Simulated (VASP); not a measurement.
# Zr in VASP: single point with PBEsol+D4

Aim: the single point of Zr with PBEsol+D4.

Program: VASP 6.6.1. These are calculated values, not measurements. Logs are shortened: lines on timing, memory, paths and dates and some standing lists are left out, and cuts for length are marked.

## (1) The cell of the first run

The cell holds a slab with vacuum, 4 atoms: a = 3.250 Å, b = 3.250 Å, c = 27.897 Å, α = 90.00°, β = 90.00°, γ = 120.00°.

## (2) Single point, PBEsol+D4

INCAR reads:

```
SYSTEM = Zr
ALGO     = Normal         ! electronic algorithm
DIPOL    = 0.5 0.5 0.383
EDIFF    = 1E-6           ! SCF threshold, eV
ENCUT    = 400            ! plane-wave cutoff, eV
GGA      = PS             ! functional
GGA_COMPAT= .False.      
IDIPOL   = 3            
ISIF     = 2              ! what is computed and relaxed
ISMEAR   = 1              ! smearing method
IVDW     = 13             ! dispersion correction
LASPH    = .True.         ! aspherical terms in the spheres
LCHARG   = .False.        ! write CHGCAR
LDIPOL   = .True.       
LREAL    = .False.        ! projectors in reciprocal space
LWAVE    = .False.        ! write WAVECAR
NBANDS   = 32             ! bands
NELM     = 120            ! most SCF steps
NELMDL   = -8           
PREC     = Accurate       ! precision mode
SIGMA    = 0.1            ! smearing width, eV
```

KPOINTS reads:

```
k-points
0
Gamma
  12 12 1
  0 0 0
```

POSCAR reads:

```
Zr
1.0
    3.2499138488      0.0000000000      0.0000000000
   -1.6249569244      2.8145079532      0.0000000000
    0.0000000000      0.0000000000     27.8969137865
Zr
4
Direct
    0.6666666667      0.3333333333      0.2509238138
    0.3333333333      0.6666666667      0.3352596989
    0.6666666667      0.3333333333      0.4280361046
    0.3333333333      0.6666666667      0.5158785232
```

Potentials or basis: VASP PAW PBE potentials, release 64 (Zr_sv).

The run is started by

```
> cat potpaw_PBE.64/Zr_sv/POTCAR > POTCAR
> mpirun -np 1 vasp_std > vasp.out
```

OUTCAR:

```text
SYSTEM = Zr
   EDIFF = 1E-6
   ENCUT = 400
   GGA = PS
   ISIF = 2
   ISMEAR = 1
   IVDW = 13
   LASPH = .True.
   LREAL = .False.
   NELM = 120
   NELMDL = -8
   PREC = Accurate

 ion  position               nearest neighbor table
   1  0.667  0.333  0.251-   2 3.01   2 3.01   2 3.01
   2  0.333  0.667  0.335-   1 3.01   1 3.01   1 3.01   3 3.20   3 3.20   3 3.20
   3  0.667  0.333  0.428-   4 3.09   4 3.09   4 3.09   2 3.20   2 3.20   2 3.20
   4  0.333  0.667  0.516-   3 3.09   3 3.09   3 3.09

  LATTYP: Found a hexagonal cell.
 ALAT       =     3.2499138488
 C/A-ratio  =     8.5838933228

  Lattice vectors:

 A1 = (   3.2499138488,   0.0000000000,   0.0000000000)
 A2 = (  -1.6249569244,   2.8145079532,   0.0000000000)
 A3 = (   0.0000000000,   0.0000000000,  27.8969137865)

Analysis of symmetry for initial positions (statically):
=====================================================================
 Subroutine PRICEL returns:
 Original cell was already a primitive cell.

 Routine SETGRP: Setting up the symmetry group for a
 hexagonal supercell.

 Subroutine GETGRP returns: Found  6 space group operations
 (whereof  6 operations were pure point group operations)
 out of a pool of 24 trial point group operations.

The static configuration has the point symmetry C_3v.

Analysis of symmetry for dynamics (positions and initial velocities):
=====================================================================
 Subroutine PRICEL returns:
 Original cell was already a primitive cell.

 Routine SETGRP: Setting up the symmetry group for a
 hexagonal supercell.

 Subroutine GETGRP returns: Found  6 space group operations
 (whereof  6 operations were pure point group operations)
 out of a pool of 24 trial point group operations.

The dynamic configuration has the point symmetry C_3v.

 Subroutine INISYM returns: Found  6 space group operations
 (whereof  6 operations are pure point group operations),
 and found     1 'primitive' translations

----------------------------------------------------------------------------------------

                                     Primitive cell

  volume of cell :     255.1705

  direct lattice vectors                    reciprocal lattice vectors
     3.249913849  0.000000000  0.000000000     0.307700464  0.177650946  0.000000000
    -1.624956924  2.814507953  0.000000000     0.000000000  0.355301892  0.000000000
     0.000000000  0.000000000 27.896913787     0.000000000  0.000000000  0.035846259

  length of vectors
     3.249913849  3.249913849 27.896913787     0.355301892  0.355301892  0.035846259

  position of ions in fractional coordinates (direct lattice)
     0.666666667  0.333333333  0.250923814
     0.333333333  0.666666667  0.335259699
     0.666666667  0.333333333  0.428036105
     0.333333333  0.666666667  0.515878523

  ion indices of the primitive-cell ions
   primitive index   ion index
                 1           1
                 2           2
                 3           3
                 4           4

----------------------------------------------------------------------------------------

 KPOINTS: k-points

Automatic generation of k-mesh.
 Grid dimensions read from file:
 generate k-points for:   12   12    1

 Generating k-lattice:

  Cartesian coordinates                     Fractional coordinates (reciprocal lattice)
     0.025641705  0.014804245  0.000000000     0.083333333  0.000000000  0.000000000
     0.000000000  0.029608491  0.000000000     0.000000000  0.083333333  0.000000000
     0.000000000  0.000000000  0.035846259     0.000000000  0.000000000  1.000000000

  Length of vectors
     0.029608491  0.029608491  0.035846259

  Shift w.r.t. Gamma in fractional coordinates (k-lattice)
     0.000000000  0.000000000  0.000000000

 Subroutine IBZKPT returns following result:
 ===========================================

 Found     19 irreducible k-points:

 Following reciprocal coordinates:
            Coordinates               Weight
  0.000000  0.000000  0.000000      1.000000
  0.083333 -0.000000  0.000000      6.000000
  0.166667 -0.000000  0.000000      6.000000
  0.250000 -0.000000  0.000000      6.000000
  0.333333  0.000000  0.000000      6.000000
  0.416667  0.000000  0.000000      6.000000
[... 11 lines left out ...]
  0.333333  0.250000  0.000000     12.000000
  0.333333  0.333333  0.000000      2.000000
   k-points           NKPTS =     19   k-points in BZ     NKDIM =     19   number of bands    NBANDS=     32
   number of dos      NEDOS =    301   number of ions     NIONS =      4
   total plane-waves  NPLWV = 110592
   dimension x,y,z NGX =    24 NGY =   24 NGZ =  192
   dimension x,y,z NGXF=    48 NGYF=   48 NGZF=  384
   ions per type =               4
   NGX,Y,Z   is equivalent  to a cutoff of  12.28, 12.28, 11.44 a.u.
   NGXF,Y,Z  is equivalent  to a cutoff of  24.55, 24.55, 22.88 a.u.
 SYSTEM =  Zr
   PREC   = accura    normal or accurate (medium, high low for compatibility)
   ISTART =      0    job   : 0-new  1-cont  2-samecut
   ICHARG =      2    charge: 1-file 2-atom 10-const
   ISPIN  =      1    spin polarized calculation?
   LNONCOLLINEAR =      F non collinear calculations
   LSORBIT =      F    spin-orbit coupling
   LASPH  =      T    aspherical Exc in radial PAW
   ENCUT  =  400.0 eV  29.40 Ry    5.42 a.u.   5.30  5.30 45.49*2*pi/ulx,y,z
   NELM   =    120;   NELMIN=  2; NELMDL= -8     # of ELM steps
   EDIFF  = 0.1E-05   stopping-criterion for ELM
   LREAL  =      F    real-space projection
   EDIFFG = 0.1E-04   stopping-criterion for IOM
   NSW    =      0    number of steps for IOM
   IBRION =     -1    ionic relax: 0-MD 1-quasi-New 2-CG
   NFREE  =      0    steps in history (QN), initial steepest desc. (CG)
   ISIF   =      2    stress and relaxation
   ISYM   =      2    0-nonsym 1-usesym 2-fastsym
   POTIM  = 0.5000    time-step for ionic-motion
   TEBEG  =    0.0;   TEEND  =   0.0 temperature during run
   PSTRESS=    0.0 pullay stress
   NELECT =      48.0000    total number of electrons
   NUPDOWN=      -1.0000    fix difference up-down
   EMIN   =  10.00;   EMAX   =-10.00  energy-range for DOS
   EFERMI =   0.00;   METHOD = LEGACY
   ISMEAR =     1;   SIGMA  =   0.10  broadening in eV -4-tet -1-fermi 0-gaus
   EFERMI_NEDOS =   21; number of points for ismear=-14 and -15
   IALGO  =     38    algorithm
   IMIX   =      4    mixing-type and parameters
     AMIX     =   0.40;   BMIX     =  1.00
     AMIX_MAG =   1.60;   BMIX_MAG =  1.00
  volume/ion in A,a.u.               =      63.79       430.49
  Fermi-wavevector in a.u.,A,eV,Ry     =   0.938019  1.772599 11.971496  0.879880
  Thomas-Fermi vector in A             =   2.065189
   LORBIT       =      0    0 simple, 1 ext, 2 COOP (PROOUT), +10 PAW based schemes
   GGA     = PS    functional components
   LHFCALC =     F    Hartree Fock is set to
   AEXX    =    0.0000 exact exchange contribution
   IVDW    =    13    specifies the selected vdW correction
   LEPSILON=     F    determine dielectric tensor
   LRPA    =     F    only Hartree local field effects (RPA)
 non-spin polarized calculation
 Methfessel and Paxton  Order N= 1 SIGMA  =   0.10
  energy-cutoff  :      400.00
  volume of cell :      255.17
 maximum number of plane-waves:      4675
 NGX is ok and might be reduce to    24

 dipolmoment           0.000000      0.000000     -0.002727 electrons x Angstroem

 number of electron      48.0000001 magnetization

 dipolmoment           0.000000      0.000000      0.002436 electrons x Angstroem

 Free energy of the ion-electron system (eV)
  ---------------------------------------------------
  ext. energy  EPLUGINS =         0.00000000
  ---------------------------------------------------
  free energy    TOTEN  =       -34.26855042 eV

  energy without entropy =      -34.26194808  energy(sigma->0) =      -34.26634964

 E-fermi :   0.6429     XC(G=0):  -4.7941

 val. band max:        0.6417942061   @ k =   0.3333   0.0833   0.0000
 cond. band min:       0.6469330326   @ k =   0.3333   0.1667   0.0000
 fundamental gap:      0.0051388265
 Fermi energy:         0.6428898865

 k-point     1 :       0.0000    0.0000    0.0000
  band No.  band energies     occupation
      1     -48.2901      2.00000
      2     -48.2302      2.00000
      3     -47.9006      2.00000
      4     -47.7975      2.00000
      5     -26.6706      2.00000
      6     -26.5580      2.00000
[... 24 lines left out ...]
     31       1.9309     -0.00000
     32       1.9309     -0.00000

 k-point     2 :       0.0833   -0.0000    0.0000
  band No.  band energies     occupation
      1     -48.2845      2.00000
      2     -48.2242      2.00000
      3     -47.8950      2.00000
      4     -47.7936      2.00000
      5     -26.6544      2.00000
      6     -26.5509      2.00000
[... 24 lines left out ...]
     31       1.9218     -0.00000
     32       2.0581     -0.00000

 k-point     3 :       0.1667   -0.0000    0.0000
  band No.  band energies     occupation
      1     -48.2690      2.00000
      2     -48.2078      2.00000
      3     -47.8798      2.00000
      4     -47.7830      2.00000
      5     -26.6104      2.00000
      6     -26.5340      2.00000
[... 24 lines left out ...]
     31       2.1023     -0.00000
     32       2.2376     -0.00000

 k-point     4 :       0.2500   -0.0000    0.0000
  band No.  band energies     occupation
      1     -48.2478      2.00000
      2     -48.1852      2.00000
      3     -47.8586      2.00000
      4     -47.7687      2.00000
      5     -26.5544      2.00000
      6     -26.5199      2.00000
[... 479 lines left out ...]
     31       3.0973      0.00000
     32       3.5110      0.00000

 k-point    18 :       0.3333    0.2500    0.0000
  band No.  band energies     occupation
      1     -48.1974      2.00000
      2     -48.1313      2.00000
      3     -47.8065      2.00000
      4     -47.7363      2.00000
      5     -26.5349      2.00000
      6     -26.5147      2.00000
[... 24 lines left out ...]
     31       3.2551      0.00000
     32       3.9442      0.00000

 k-point    19 :       0.3333    0.3333    0.0000
  band No.  band energies     occupation
      1     -48.1945      2.00000
      2     -48.1282      2.00000
      3     -47.8035      2.00000
      4     -47.7345      2.00000
      5     -26.4812      2.00000
      6     -26.4741      2.00000
[... 24 lines left out ...]
     31       3.3572      0.00000
     32       4.0459      0.00000

------------------------ aborting loop because EDIFF is reached ----------------------------------------

 vacuum level on the upper side and lower side of the slab       (xc-potential included)        -0.029        -0.101

  DFT-D4 for vdW energy calculation

  Edisp (eV):   -0.34667

  FORCE on cell =-STRESS in cart. coord.  units (eV):
  Direction    XX          YY          ZZ          XY          YZ          ZX
  --------------------------------------------------------------------------------------
  -------------------------------------------------------------------------------------
  Total      -3.74181    -3.74181    -0.88923    -0.00000     0.00000    -0.00000
  in kB     -23.49425   -23.49425    -5.58333    -0.00000     0.00000    -0.00000
  external pressure =      -17.52 kB  Pullay stress =        0.00 kB

 VOLUME and BASIS-vectors are now :
 -----------------------------------------------------------------------------
  energy-cutoff  :      400.00
  volume of cell :      255.17
      direct lattice vectors                 reciprocal lattice vectors
     3.249913849  0.000000000  0.000000000     0.307700464  0.177650946  0.000000000
    -1.624956924  2.814507953  0.000000000     0.000000000  0.355301892  0.000000000
     0.000000000  0.000000000 27.896913787     0.000000000  0.000000000  0.035846259

 POSITION                                       TOTAL-FORCE (eV/Angst)
 -----------------------------------------------------------------------------------
      1.62496      0.93817      7.00000        -0.000000     -0.000000     -0.043347
     -0.00000      1.87634      9.35271         0.000000     -0.000000     -0.024512
      1.62496      0.93817     11.94089        -0.000000      0.000000      0.477978
     -0.00000      1.87634     14.39142         0.000000      0.000000     -0.410118
 -----------------------------------------------------------------------------------
    total drift:                               -0.000000     -0.000000     -0.000362

  FREE ENERGIE OF THE ION-ELECTRON SYSTEM (eV)
  ---------------------------------------------------
  free  energy   TOTEN  =       -34.6152191303 eV

  energy  without entropy=      -34.6086167960  energy(sigma->0) =      -34.61301835

 vacuum level on the upper side and lower side of the slab         4.783         4.726
```

It took 5.3 min on 1 thread of Intel Xeon (Emerald Rapids), shared host; peak memory 0.35 GiB.

Results:

```
Free energy                : -34.6152 eV
Largest force              : 0.478 eV/Å
Band gap on the k mesh     : zero (bands 24 and 25 overlap by 1.07 eV)
Dispersion energy per atom : -0.087 eV
```

Forces in eV/Å, atoms in the order of the input:
```
Zr   0.000  0.000 -0.043
Zr   0.000  0.000 -0.025
Zr   0.000  0.000  0.478
Zr   0.000  0.000 -0.410
```

Caveat: the PAW data sets were made with another functional, which shifts forces and pressure a little.
